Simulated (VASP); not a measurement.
HfO2, 3 atoms in the cell. It takes space group Fm-3m (No. 225, cubic). Conventional cell: a = 5.115 Å, b = 5.115 Å, c = 5.115 Å, α = 90.00°, β = 90.00°, γ = 90.00°. Within 2.9 Å of Hf (site symmetry m-3m) lie 8 O at 2.21 Å. Within 2.9 Å of O (site symmetry -43m) lie 4 Hf at 2.21 Å and 6 O at 2.56 Å. 

| Quantity | Value |
| --- | --- |
| Program | VASP 6.6.1 |
| Task | single point |
| Functional | B3LYP |
| Potentials or basis | VASP PAW PBE potentials, release 64 (Hf_pv, O) |
| Cutoff | 520 eV |
| k mesh | 4 × 4 × 4 |
| Occupations | gaussian, width 0.01 eV |
| Spin | no spin polarisation |
| Dipole correction | no |
| Grid for exact exchange (PRECFOCK) | Normal |
| Further INCAR settings | ALGO = Normal; EDIFF = 1e-06; NBANDS = 18 |
| Share of exact exchange | 0.2 |

Potentials or basis: VASP PAW PBE potentials, release 64 (Hf_pv, O).

The run is started by

```console
$ cat potpaw_PBE.64/Hf_pv/POTCAR potpaw_PBE.64/O/POTCAR > POTCAR
$ cp INCAR.step1 INCAR
$ mpirun -np 1 vasp_std > vasp.out
$ cp INCAR.step2 INCAR
$ mpirun -np 1 vasp_std > vasp.out
```

Hardware: 1 thread of Intel(R) Xeon(R) Processor (Emerald Rapids), on a shared host.

Problem. Estimate the wall time of this run.

Solution. Wall time 9.2 min on 1 thread of Intel(R) Xeon(R) Processor (Emerald Rapids), on a shared host, peak memory 0.18 GiB. Counts: k points 8.
